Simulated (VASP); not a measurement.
TmF: single point with PBE

TmF:

```
Tm F
1.0
     3.25101    0.00000    0.00000
    -1.62550    2.81545    0.00000
     0.00000    0.00000    3.84738
Tm F
1 1
Direct
  0.66667 0.33333 0.00000
  0.00000 0.00000 0.50000
```

```json
{
  "Program": "VASP 6.6.1",
  "Task": "single point",
  "Functional": "PBE",
  "Potentials or basis": "VASP PAW PBE potentials, release 64 (Tm_3, F), 4f in core",
  "Cutoff": "520 eV",
  "k mesh": "18 × 18 × 14",
  "Occupations": "gaussian, width 0.1 eV",
  "Spin": "no spin polarisation",
  "Dipole correction": "no",
  "k mesh for the DOS": "27 × 27 × 21",
  "Mended": "yes",
  "Occupations for the DOS": "tetrahedron",
  "Further INCAR settings": "ALGO = Normal; EDIFF = 1e-06; NBANDS = 15"
}
```

The valence electrons inside the program's atomic spheres are Tm 8.15; F 6.05.

Levels at points of the mesh, in eV from the Fermi level:
| k point | band 5 | band 6 | band 7 | band 8 | band 9 | band 10 | band 11 | band 12 |
| --- | --- | --- | --- | --- | --- | --- | --- | --- |
| (0.00, 0.00, 0.00) | -7.80 | -7.24 | -7.24 | -4.26 | -0.74 | 1.94 | 1.94 | 4.54 |

It took 120 s on 1 thread of Intel(R) Xeon(R) 6975P-C (Granite Rapids), on a shared host, peak memory 0.53 GiB.

Caveat: spin-orbit coupling is left out, which moves the levels of the heavy elements; the 4f electrons are frozen in the core, so they carry no moment and show no levels; the run has no spin polarisation. Spin polarisation is off, so any magnetic state and its effect on volume and gap are missing.
